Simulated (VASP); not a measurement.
Wanted: the native input for a VASP 6.6.1 run.

```
Task                   : single point
Functional             : r2SCAN
Potentials or basis    : VASP PAW PBE potentials, release 64 (Ga_d, O)
Cutoff                 : 520 eV
k mesh                 : 4 × 7 × 2
Occupations            : gaussian, width 0.05 eV
Spin                   : no spin polarisation
Dipole correction      : no
Further INCAR settings : LREAL = Auto; ALGO = Normal; EDIFF = 1e-07; NBANDS = 104
```

The system is Ga2O3.

```
Ga O
1.0
     1.38839    0.00000   -5.63998
     0.00000    3.03906    0.00000
    11.14497    0.00000    4.51705
Ga O
8 12
Direct
  0.12763 0.00000 0.84052
  0.72763 0.50000 0.34052
  0.57237 0.00000 0.65948
  0.17237 0.50000 0.15948
  0.26251 0.00000 0.40873
  0.66251 0.50000 0.90873
  0.63749 0.00000 0.09127
  0.03749 0.50000 0.59127
  0.87221 0.00000 0.91421
  0.47221 0.50000 0.41421
  0.82779 0.00000 0.58579
  0.42779 0.50000 0.08579
  0.42515 0.00000 0.92334
  0.02515 0.50000 0.42334
  0.27485 0.00000 0.57666
  0.87485 0.50000 0.07666
  0.19079 0.00000 0.24629
  0.59079 0.50000 0.74629
  0.70921 0.00000 0.25371
  0.10921 0.50000 0.75371
```

This cell differs from its parent crystal: the part above a cut slid along it.

The input as run:

POSCAR

```
Ga2O3
1.0
    1.3883852660      0.0000000000     -5.6399772456
    0.0000000000      3.0390611527      0.0000000000
   11.1449749386      0.0000000000      4.5170469122
Ga O
8 12
Direct
    0.1276279407      0.0000000000      0.8405209738
    0.7276279407      0.5000000000      0.3405209738
    0.5723720593      0.0000000000      0.6594790262
    0.1723720593      0.5000000000      0.1594790262
    0.2625056426      0.0000000000      0.4087278752
    0.6625056426      0.5000000000      0.9087278752
    0.6374943574      0.0000000000      0.0912721248
    0.0374943574      0.5000000000      0.5912721248
   -0.1277862680      0.0000000000      0.9142143310
    0.4722137320      0.5000000000      0.4142143310
    0.8277862680      0.0000000000      0.5857856690
    0.4277862680      0.5000000000      0.0857856690
    0.4251487718      0.0000000000      0.9233419983
    0.0251487718      0.5000000000      0.4233419983
    0.2748512282      0.0000000000      0.5766580017
    0.8748512282      0.5000000000      0.0766580017
    0.1907907533      0.0000000000      0.2462851429
    0.5907907533      0.5000000000      0.7462851429
    0.7092092467      0.0000000000      0.2537148571
    0.1092092467      0.5000000000      0.7537148571
```

INCAR.step1

```
SYSTEM = Ga2O3
PREC = Accurate
ENCUT = 520
ISMEAR = 0
SIGMA = 0.05
LREAL = Auto
LASPH = .TRUE.
NELM = 60
NBANDS = 104
GGA = PE
ALGO = Normal
EDIFF = 1E-4
LWAVE = .TRUE.
LCHARG = .FALSE.
```

INCAR.step2

```
SYSTEM = Ga2O3
PREC = Accurate
ENCUT = 520
EDIFF = 1E-7
ISMEAR = 0
SIGMA = 0.05
LREAL = Auto
LASPH = .TRUE.
NELM = 60
ALGO = Normal
ISIF = 2
LWAVE = .FALSE.
LCHARG = .FALSE.
METAGGA = R2SCAN
LMIXTAU = .TRUE.
NBANDS = 104
ISTART = 1
```

KPOINTS

```
Automatic mesh
0
G
  4 7 2
  0 0 0
```

Potentials or basis: VASP PAW PBE potentials, release 64 (Ga_d, O).

Command:

```sh
$ cat potpaw_PBE.64/Ga_d/POTCAR potpaw_PBE.64/O/POTCAR > POTCAR
$ cp INCAR.step1 INCAR
$ mpirun -np 1 vasp_std > vasp.out
$ cp INCAR.step2 INCAR
$ mpirun -np 1 vasp_std > vasp.out
```

Results of the run:

```
Pressure               : 3.0 GPa
Largest force          : 2.279 eV/Å
Band gap on the k mesh : 2.13 eV (least direct gap 2.28 eV)
```

Caveat: the cell differs from its parent crystal (the part above a cut slid along it); the stress differs along the axes, from -2 to 6 GPa; the PAW data sets were made with another functional, which shifts forces and pressure a little.

Wall time 50 min on 1 thread of Oxide Virtual Turin-like Processor, on a shared host, peak memory 0.5 GiB.
